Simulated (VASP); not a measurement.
A run of VASP 6.6.1:

Contents of INCAR:

```
PREC = Accurate ; ENCUT = 520
EDIFF = 1E-6 ; ISMEAR = -1
SIGMA = 0.15 ; LREAL = Auto
LASPH = True ; NELM = 100
ALGO = Normal ; ISIF = 2
LWAVE = False ; LCHARG = False
GGA = PS ; IBRION = 2
NSW = 80 ; EDIFFG = -0.03
KPAR = 4
```

Contents of KPOINTS:

```
regular mesh
0
Gamma
  3 3 3
```

File POSCAR:

```
MoW14
1.0
    6.3200000000      0.0000000000      0.0000000000
    0.0000000000      6.3200000000      0.0000000000
    0.0000000000      0.0000000000      6.3200000000
W Mo
14 1
Direct
    0.0000000000      0.0000000000      0.0000000000
    0.5000000000      0.0000000000      0.0000000000
    0.0000000000      0.0000000000      0.5000000000
    0.5000000000      0.5000000000      0.0000000000
    0.5000000000      0.0000000000      0.5000000000
    0.7500000000      0.2500000000      0.2500000000
    0.0000000000      0.5000000000      0.5000000000
    0.2500000000      0.7500000000      0.2500000000
    0.2500000000      0.2500000000      0.7500000000
    0.5000000000      0.5000000000      0.5000000000
    0.7500000000      0.7500000000      0.2500000000
    0.7500000000      0.2500000000      0.7500000000
    0.2500000000      0.7500000000      0.7500000000
    0.7500000000      0.7500000000      0.7500000000
    0.0000000000      0.5000000000      0.0000000000
```

Potentials or basis: VASP PAW PBE potentials, release 64 (W_sv, Mo_sv).

The run is started by

```sh
$ cat potpaw_PBE.64/W_sv/POTCAR potpaw_PBE.64/Mo_sv/POTCAR > POTCAR
$ mpirun -np 4 vasp_std > vasp.out
```

Hardware: 4 MPI ranks on Intel(R) Xeon(R) Platinum 8488C (Sapphire Rapids) (shared host).

How long does it take, and how much memory?

It took 3 min on 4 MPI ranks on Intel(R) Xeon(R) Platinum 8488C (Sapphire Rapids), with other jobs on the host, peak memory 0.41 GiB a rank. Counts: scf iterations 25, k points 6, ion steps 2.
